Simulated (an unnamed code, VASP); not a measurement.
## TaN in VASP and in the unnamed code

```
CELL_PARAMETERS angstrom
3.05000 0.00000 0.00000
-1.52500 2.64138 0.00000
0.00000 0.00000 4.94000
ATOMIC_POSITIONS crystal
Ta 0.33333 0.66667 0.00000
Ta 0.66667 0.33333 0.50000
N 0.33333 0.66667 0.38500
N 0.66667 0.33333 0.88500
```

Alike in both runs: task relaxation of cell and atoms; functional r2SCAN; k mesh 10 × 10 × 6; occupations fermi-dirac, width 0.05 eV; no spin polarisation; Hubbard terms Ta d U = 4.0 eV.

```csv
,VASP,unnamed code
version,VASP 6.6.1,unnamed code
potentials or method,"VASP PAW PBE potentials, release 64 (Ta_pv, N)",unnamed-code PAW
plane-wave cutoff (eV),600,500
valence electrons in the cell,32,36
```

|  | VASP | unnamed code | unnamed code less VASP |
| --- | --- | --- | --- |
| gap on the k mesh at the Fermi level, each at its own relaxed structure (eV) | 0.25 | 0.39 | +0.142 |
| relaxed volume (Å³/atom) | 13.46 | 13.14 | -0.322 |
| relaxed length of the cell vector where the two differ most in proportion (Å) | 3.175 | 3.141 | -0.0342 |

VASP's potentials were made for PBE, not for r2SCAN. The programs project onto different local orbitals, so the same U acts differently, and such runs can settle in different states. VASP's potentials hold 32 valence electrons a cell and the unnamed code's 36, so a difference there can come from the potentials and not from the codes.

Spin-orbit coupling is off throughout. Noted on VASP's run: the volume moved by over 15 %. Noted on the unnamed code's run: the volume moved by over 15 %; the plane-wave basis is chosen anew once the cell has moved, so the energies of steps on either side of that aren't comparable.

Time and hardware:

|  | VASP | unnamed code |
| --- | --- | --- |
| wall time | not given | 77 s |
| run on | 1 core | 2 threads |
| processor | Intel Xeon 6975P-C (Granite Rapids) | Arm Neoverse V2 |
| launch command | `mpirun -np 1 vasp_std > vasp.out` | `dft run input.yaml --threads 2 --pin off --max-ram 5632MiB --backend cpu --events-out ev --progress --plain --runs-dir out` |

Each time is that of a single run on a shared host, so it is rough. The unnamed code's time covers its whole relaxation, of 14 steps. The unnamed code was a development build. These times show the scale of the cost.
